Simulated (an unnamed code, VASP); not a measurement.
## One calculation of ZnSnP2, two programs

Contents of INCAR:

```
SYSTEM = ZnSnP2
ALGO = Normal ; EDIFF = 1E-6
ENCUT = 500 ; GGA = PS
GGA_COMPAT = .False. ; ISIF = 2
ISMEAR = 0 ; LASPH = .True.
LCHARG = .False. ; LREAL = .False.
LWAVE = .False. ; NBANDS = 46
NELM = 120 ; PREC = Accurate
SIGMA = 0.05
```

The input KPOINTS:

```
k-points
0
Gamma
  8 8 8
  0 0 0
```

POSCAR

```
ZnSnP2
1.0
   -2.6700500000      2.6700500000      5.4997500000
    2.6700500000     -2.6700500000      5.4997500000
    2.6700500000      2.6700500000     -5.4997500000
Zn Sn P
2 2 4
Direct
    0.7500000000      0.2500000000      0.5000000000
    0.0000000000      0.0000000000      0.0000000000
    0.2500000000      0.7500000000      0.5000000000
    0.5000000000      0.5000000000      0.0000000000
    0.3750000000      0.3504879709      0.4754879709
    0.6495120291      0.1250000000      0.0245120291
    0.1004879709      0.6250000000      0.9754879709
    0.8750000000      0.8995120291      0.5245120291
```

Input for the unnamed code:

```yaml
crystal:
  lattice:
    - [-2.67005, 2.67005, 5.49975]
    - [2.67005, -2.67005, 5.49975]
    - [2.67005, 2.67005, -5.49975]
  atoms:
    - { symbol: Zn, position: [0.75, 0.25, 0.5] }
    - { symbol: Zn, position: [0.0, 0.0, 0.0] }
    - { symbol: Sn, position: [0.25, 0.75, 0.5] }
    - { symbol: Sn, position: [0.5, 0.5, 0.0] }
    - { symbol: P, position: [0.375, 0.3504879709, 0.4754879709] }
    - { symbol: P, position: [0.6495120291, 0.125, 0.0245120291] }
    - { symbol: P, position: [0.1004879709, 0.625, 0.9754879709] }
    - { symbol: P, position: [0.875, 0.8995120291, 0.5245120291] }
basis:
  ecutwfc: 520.0
kpoints:
  mp_grid: { grid: [8, 8, 8] }
hamiltonian:
  xc: pbesol
scf:
  occupations: { method: gaussian, width: 0.05 }
output:
  forces: true
  stress: true
  eigenvalues: true
```

Alike in both runs: task single point; functional PBEsol; k mesh 8 × 8 × 8; occupations gaussian, width 0.05 eV; no spin polarisation.

|  | VASP | unnamed code |
| --- | --- | --- |
| version | VASP 6.6.1 | unnamed code |
| potentials or method | VASP PAW PBE potentials, release 64 (Zn, Sn_d, P) | scalar-relativistic, plane waves, PAW |
| plane-wave cutoff (eV) | 500 | 520 |
| valence electrons in the cell | 72 | 72 |

The unnamed code gave:

| Property | Result |
| --- | --- |
| gap on the k mesh at the Fermi level (eV) | 0.84 |
| least direct gap on the mesh (eV) | 1.04 |
| pressure (GPa) | 12.8 |
| traceless stress, the component that is largest in VASP (GPa) | -1.04 |
| rms of the force components (eV/Å) | 0.157 |

Question: Which values does VASP return?

Answer: gap on the k mesh at the Fermi level (eV): 0.84; least direct gap on the mesh (eV): 1.05; pressure (GPa): 12.8; traceless stress, the component that is largest in VASP (GPa): -1.03; rms of the force components (eV/Å): 0.143.

VASP's potentials were made for PBE, not for PBEsol. Atom by atom the forces differ by 0.014 eV/Å (rms over components).

Run times:

|  | unnamed code | VASP |
| --- | --- | --- |
| wall time | 18 s | not given |
| run on | 2 threads | 1 core |
| processor | Intel Xeon 6975P-C (Granite Rapids) | virtual AMD Turin |
| launch command | `dft run input.yaml --threads 2 --pin off --max-ram 4096MiB --backend cpu --events-out ev --progress --plain --runs-dir out` | `mpirun -np 1 vasp_std > vasp.out` |

Each run was timed once on a host shared with other jobs, which can slow it. A run may also have computed things that aren't shown. The unnamed code was a development build. These times show the scale of the cost.
